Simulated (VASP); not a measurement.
# V (I4/mmm) in VASP: single point with PBE

Aim: the single point of V with PBE.

Everything below comes from runs of VASP 6.6.1. Logs are shortened: lines on timing, memory, paths and dates and some standing lists are left out, and cuts for length are marked.

### 1 The cell of the first run

The structure is tetragonal, space group I4/mmm (No. 139). Conventional cell: a = 2.753 Å, b = 2.753 Å, c = 3.817 Å, α = 90.00°, β = 90.00°, γ = 90.00°. V (site symmetry 4/mmm) has 12 V at 2.73 to 2.75 Å within 3.6 Å.

### 2 Single point, PBE, collinear spin, ferromagnetic start (x and y stretched by +2 %, z held)

INCAR

```
SYSTEM = V
PREC = Accurate ; ENCUT = 520
EDIFF = 1E-6 ; ISMEAR = -1
SIGMA = 0.05 ; LREAL = .FALSE.
LASPH = .TRUE. ; NELM = 150
ALGO = Normal ; ISIF = 2
LWAVE = .FALSE. ; LCHARG = .FALSE.
ISPIN = 2 ; MAGMOM = 1.5
LORBIT = 11 ; LMAXMIX = 4
GGA = PE ; NBANDS = 16
```

KPOINTS

```
Automatic mesh
0
G
  19 19 19
  0 0 0
```

POSCAR

```
V
1.0
    0.0000000000      1.9464541209      1.9082883538
    1.9464541209      0.0000000000      1.9082883538
    1.9464541209      1.9464541209      0.0000000000
V
1
Direct
    0.0000000000      0.0000000000      0.0000000000
```

Potentials or basis: VASP PAW PBE potentials, release 64 (V_sv).

Started as:

```
cat potpaw_PBE.64/V_sv/POTCAR > POTCAR
mpirun -np 1 vasp_std > vasp.out
```

OUTCAR:

```text
SYSTEM = V
   PREC = Accurate
   ENCUT = 520
   EDIFF = 1E-6
   ISMEAR = -1
   LREAL = .FALSE.
   LASPH = .TRUE.
   NELM = 150
   ISIF = 2
   ISPIN = 2
   LORBIT = 11
   GGA = PE

 ion  position               nearest neighbor table
   1  0.000  0.000  0.000-

  LATTYP: Found a body centered tetragonal cell.
 ALAT       =     2.7527018163
 C/A-ratio  =     1.3864838847

  Lattice vectors:

 A1 = (   0.0000000000,  -1.9464541209,  -1.9082883538)
 A2 = (   0.0000000000,   1.9464541209,  -1.9082883538)
 A3 = (   1.9464541209,   0.0000000000,   1.9082883538)

Analysis of symmetry for initial positions (statically):
=====================================================================
 Subroutine PRICEL returns:
 Original cell was already a primitive cell.

 Routine SETGRP: Setting up the symmetry group for a
 body centered tetragonal supercell.

 Subroutine GETGRP returns: Found 16 space group operations
 (whereof 16 operations were pure point group operations)
 out of a pool of 16 trial point group operations.

The static configuration has the point symmetry D_4h.

Analysis of symmetry for dynamics (positions and initial velocities):
=====================================================================
 Subroutine PRICEL returns:
 Original cell was already a primitive cell.

 Routine SETGRP: Setting up the symmetry group for a
 body centered tetragonal supercell.

 Subroutine GETGRP returns: Found 16 space group operations
 (whereof 16 operations were pure point group operations)
 out of a pool of 16 trial point group operations.

The dynamic configuration has the point symmetry D_4h.

Analysis of structural, dynamic, and magnetic symmetry:
=====================================================================
 Subroutine PRICEL returns:
 Original cell was already a primitive cell.

 Routine SETGRP: Setting up the symmetry group for a
 body centered tetragonal supercell.

 Subroutine GETGRP returns: Found 16 space group operations
 (whereof 16 operations were pure point group operations)
 out of a pool of 16 trial point group operations.

The overall configuration has the point symmetry D_4h.

 Subroutine INISYM returns: Found 16 space group operations
 (whereof 16 operations are pure point group operations),
 and found     1 'primitive' translations

----------------------------------------------------------------------------------------

                                     Primitive cell

[... 97 lines left out ...]
   TEBEG  =    0.0;   TEEND  =   0.0 temperature during run
   PSTRESS=    0.0 pullay stress
   NELECT =      13.0000    total number of electrons
   NUPDOWN=      -1.0000    fix difference up-down
   EMIN   =  10.00;   EMAX   =-10.00  energy-range for DOS
   EFERMI =   0.00;   METHOD = LEGACY
   ISMEAR =    -1;   SIGMA  =   0.05  broadening in eV -4-tet -1-fermi 0-gaus
   EFERMI_NEDOS =   21; number of points for ismear=-14 and -15
   IALGO  =     38    algorithm
   IMIX   =      4    mixing-type and parameters
     AMIX     =   0.40;   BMIX     =  1.00
     AMIX_MAG =   1.60;   BMIX_MAG =  1.00
  volume/ion in A,a.u.               =      14.46        97.58
  Fermi-wavevector in a.u.,A,eV,Ry     =   1.580042  2.985846 33.967370  2.496531
  Thomas-Fermi vector in A             =   2.680329
   LORBIT       =     11    0 simple, 1 ext, 2 COOP (PROOUT), +10 PAW based schemes
   GGA     = PE    functional components
   LHFCALC =     F    Hartree Fock is set to
   AEXX    =    0.0000 exact exchange contribution
   IVDW    =     0    specifies the selected vdW correction
   LEPSILON=     F    determine dielectric tensor
   LRPA    =     F    only Hartree local field effects (RPA)
 spin polarized calculation
  energy-cutoff  :      520.00
  volume of cell :       14.46
 maximum number of plane-waves:       399
   NGX = 11   NGY = 11   NGZ = 11

 number of electron      12.9999992 magnetization      -0.0034210

 number of electron      12.9999992 magnetization       0.0011839

 Free energy of the ion-electron system (eV)
  ---------------------------------------------------
  ext. energy  EPLUGINS =         0.00000000
  ---------------------------------------------------
  free energy    TOTEN  =        -8.74873067 eV

  energy without entropy =       -8.73390535  energy(sigma->0) =       -8.74131801

 E-fermi :   9.1374     XC(G=0): -12.5277

 val. band max:        9.1369128147   @ k =  -0.4211   0.0000   0.1579
 cond. band min:       9.1376884647   @ k =  -0.4211   0.0000   0.1579
 fundamental gap:      0.0007756500
 Fermi energy:         9.1373871244

 spin component 1

 k-point     1 :       0.0000    0.0000    0.0000
  band No.  band energies     occupation
      1     -54.9707      1.00000
      2     -28.3811      1.00000
      3     -28.3796      1.00000
      4     -28.3796      1.00000
      5       2.4287      1.00000
      6       9.2579      0.08235
[... 435 lines left out ...]
      5       4.8329      1.00000
      6       8.5401      0.99999
[... 8 lines left out ...]
     15      33.8177      0.00000
     16      34.1163      0.00000

 [... further k-points ...]

 spin component 2

 k-point     1 :       0.0000    0.0000    0.0000
  band No.  band energies     occupation
      1     -54.9699      1.00000
      2     -28.3802      1.00000
      3     -28.3787      1.00000
      4     -28.3787      1.00000
      5       2.4296      1.00000
      6       9.2587      0.08114
[... 435 lines left out ...]
      5       4.8338      1.00000
      6       8.5408      0.99999
[... 8 lines left out ...]
     15      33.8191      0.00000
     16      34.1171      0.00000

 [... further k-points ...]
[... 5 lines left out ...]
  --------------------------------------------------------------------------------------
  -------------------------------------------------------------------------------------
  Total       -0.4414597     -0.4414597     -0.8314745      0.0000000     -0.0000000      0.0000000
  in kB      -48.9146919    -48.9146919    -92.1291738      0.0000000     -0.0000000      0.0000000
  external PRESSURE =     -63.3195192 kB  Pullay stress =       0.0000000 kB

 VOLUME and BASIS-vectors are now :
 -----------------------------------------------------------------------------
  energy-cutoff  :      520.00
  volume of cell :       14.46
      direct lattice vectors                 reciprocal lattice vectors
     0.000000000  1.946454121  1.908288354    -0.256877362  0.256877362  0.262014909
     1.946454121  0.000000000  1.908288354     0.256877362 -0.256877362  0.262014909
     1.946454121  1.946454121  0.000000000     0.256877362  0.256877362 -0.262014909

 POSITION                                       TOTAL-FORCE (eV/Angst)
 -----------------------------------------------------------------------------------
      0.00000      0.00000      0.00000         0.000000     -0.000000      0.000000
 -----------------------------------------------------------------------------------
    total drift:                                0.000000      0.000000      0.000000

  FREE ENERGIE OF THE ION-ELECTRON SYSTEM (eV)
  ---------------------------------------------------
  free  energy   TOTEN  =        -8.7487306651 eV

  energy  without entropy=       -8.7339053508  energy(sigma->0) =       -8.74131801

 total charge

# of ion       s       p       d       tot
------------------------------------------
    1        2.330   6.211   2.987  11.527

 magnetization (x)

# of ion       s       p       d       tot
------------------------------------------
    1        0.000   0.000   0.001   0.001
```

OSZICAR:

```text
N       E                     dE             d eps       ncg     rms          rms(c)
DAV:   1     0.934181862208E+02    0.93418E+02   -0.64927E+03 35592   0.880E+02
DAV:   2    -0.837427362353E+01   -0.10179E+03   -0.97798E+02 38904   0.269E+02
DAV:   3    -0.992346957693E+01   -0.15492E+01   -0.15471E+01 39872   0.362E+01
DAV:   4    -0.992989050865E+01   -0.64209E-02   -0.64208E-02 43016   0.246E+00
DAV:   5    -0.992995057092E+01   -0.60062E-04   -0.60062E-04 40648   0.222E-01    0.173E+01
DAV:   6    -0.875159434039E+01    0.11784E+01   -0.18970E+00 35744   0.220E+01    0.193E+00
DAV:   7    -0.875179789308E+01   -0.20355E-03   -0.53490E-02 39568   0.255E+00    0.156E+00
DAV:   8    -0.875065120628E+01    0.11467E-02   -0.60090E-03 38408   0.875E-01    0.887E-01
DAV:   9    -0.874826982781E+01    0.23814E-02   -0.20003E-03 42960   0.506E-01    0.195E-01
DAV:  10    -0.874871634776E+01   -0.44652E-03   -0.58017E-04 38384   0.247E-01    0.274E-02
DAV:  11    -0.874872971815E+01   -0.13370E-04   -0.12415E-05 39192   0.396E-02    0.162E-02
DAV:  12    -0.874873066506E+01   -0.94691E-06   -0.43996E-06 38296   0.220E-02
   1 F= -.87487307E+01 E0= -.87413180E+01  d E =-.148253E-01  mag=     0.0008
```

stdout:

```text
POSCAR found type information on POSCAR V
 POSCAR found :  1 types and       1 ions
 scaLAPACK will be used
 LDA part: xc-table for (Slater+PW92), standard interpolation
 POSCAR, INCAR and KPOINTS ok, starting setup
 FFT: planning ... GRIDC
 FFT: planning ... GRID_SOFT
 FFT: planning ... GRID
 WAVECAR not read
 entering main loop
```

It took 71 s on 1 thread of Intel Xeon 6975P-C (Granite Rapids), shared host; peak memory 0.28 GiB.

What came out:

- Free energy: -8.7487 eV
- Pressure: -6.3 GPa
- Net moment: 0.00 μB per cell
- Valence electrons inside the program's atomic spheres: V 11.53

Stress tensor (GPa, compression positive):
```
-4.89  0.00  0.00
 0.00 -4.89  0.00
 0.00  0.00 -9.21
```

Caveat: the cell differs from its parent crystal (x and y stretched by +2 %, z held).
